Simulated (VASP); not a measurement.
**Ge: single point with HSE06**

Ge:

```
CELL_PARAMETERS angstrom
0.00000 2.82891 2.82891
2.82891 0.00000 2.82891
2.82891 2.82891 0.00000
ATOMIC_POSITIONS crystal
Ge 0.75000 0.75000 0.75000
Ge 0.50000 0.50000 0.50000
```

```json
{
  "Program": "VASP 6.6.1",
  "Task": "single point",
  "Functional": "HSE06",
  "Potentials or basis": "VASP PAW PBE potentials, release 64 (Ge_d)",
  "Cutoff": "520 eV",
  "k mesh": "5 × 5 × 5",
  "Occupations": "fermi-dirac, width 0.05 eV",
  "Spin": "no spin polarisation"
}
```

```yaml
Pressure: 1.0 GPa
Band_gap_on_the_k_mesh: 0.91 eV
```

Levels at points of the mesh, in eV from the valence-band top:
```tsv
k point	band 11	band 12	band 13	band 14	band 15	band 16	band 17	band 18
(0.00, 0.00, 0.00)	-14.04	0.00	0.00	0.00	0.91	3.23	3.23	3.23
```

Wall time 22 min on 1 thread of Intel(R) Xeon(R) 6975P-C (Granite Rapids) (shared host), peak memory 0.27 GiB.

Caveat: the PAW data sets were made with another functional, which shifts forces and pressure a little; an odd mesh through Γ misses points on the zone boundary, where band edges can lie.
